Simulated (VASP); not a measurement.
Write the native input for VASP 6.6.1 that does the following.

```
Task                   : relaxation of cell and atoms
Functional             : PBE
Potentials or basis    : VASP PAW PBE potentials, release 64 (Ge_d, P)
Cutoff                 : 600 eV
k mesh                 : 10 × 10 × 10
Occupations            : gaussian, width 0.1 eV
Spin                   : no spin polarisation
Dipole correction      : no
Further INCAR settings : ALGO = Normal; EDIFF = 1e-07; IBRION = 2; EDIFFG = -0.01; NSW = 100; ISIF = 3
```

The structure of Ge4P lies in POSCAR:

```
Ge4P
1.0
   -3.0259153919      3.0259153919      3.0259153919
    3.0259153919     -3.0259153919      3.0259153919
    3.0259153919      3.0259153919     -3.0259153919
Ge P
4 1
Direct
    0.4645326811      0.4645326811      0.4645326811
    0.0000000000      0.0000000000      0.5354673189
    0.0000000000      0.5354673189      0.0000000000
    0.5354673189      0.0000000000      0.0000000000
    0.0000000000      0.0000000000      0.0000000000
```

The cell was generated, and may not be a known phase.

These files were run (other wordings do the same):

INCAR

```
SYSTEM = Ge4P
ALGO = Normal ; EDIFF = 1E-7
EDIFFG = -0.01 ; ENCUT = 600
GGA = PE ; IBRION = 2
ISIF = 3 ; ISMEAR = 0
LASPH = .True. ; LCHARG = .False.
LREAL = .False. ; LWAVE = .False.
NELM = 80 ; NSW = 100
PREC = Accurate ; SIGMA = 0.1
```

KPOINTS

```
k-points
0
Gamma
  10 10 10
  0 0 0
```

Potentials or basis: VASP PAW PBE potentials, release 64 (Ge_d, P).

Run with:

```console
$ cat potpaw_PBE.64/Ge_d/POTCAR potpaw_PBE.64/P/POTCAR > POTCAR
$ mpirun -np 1 vasp_std > vasp.out
```

It gave:

```
Relaxed volume                        : 21.42 Å³/atom
Relaxed cell                          : a = 5.182 Å, b = 5.182 Å, c = 5.182 Å, α = 109.47°, β = 109.47°, γ = 109.47°
Space group after relaxing (to 0.1 Å) : I-43m (No. 217)
Energy gained by relaxing             : 7.3 meV/atom
Ionic steps                           : 8
Pressure after relaxing               : 0.0 GPa
Band gap on the k mesh                : zero (an odd number of electrons rules out a gap without spin polarisation)
```

Caveat: an odd number of electrons without spin polarisation forces a metal; a magnetic or distorted state may lie lower.

Run time: 17 min on 1 thread of Intel(R) Xeon(R) Platinum 8259CL CPU @ 2.50GHz (Skylake/Cascade Lake), with other jobs on the host, peak memory 0.38 GiB.
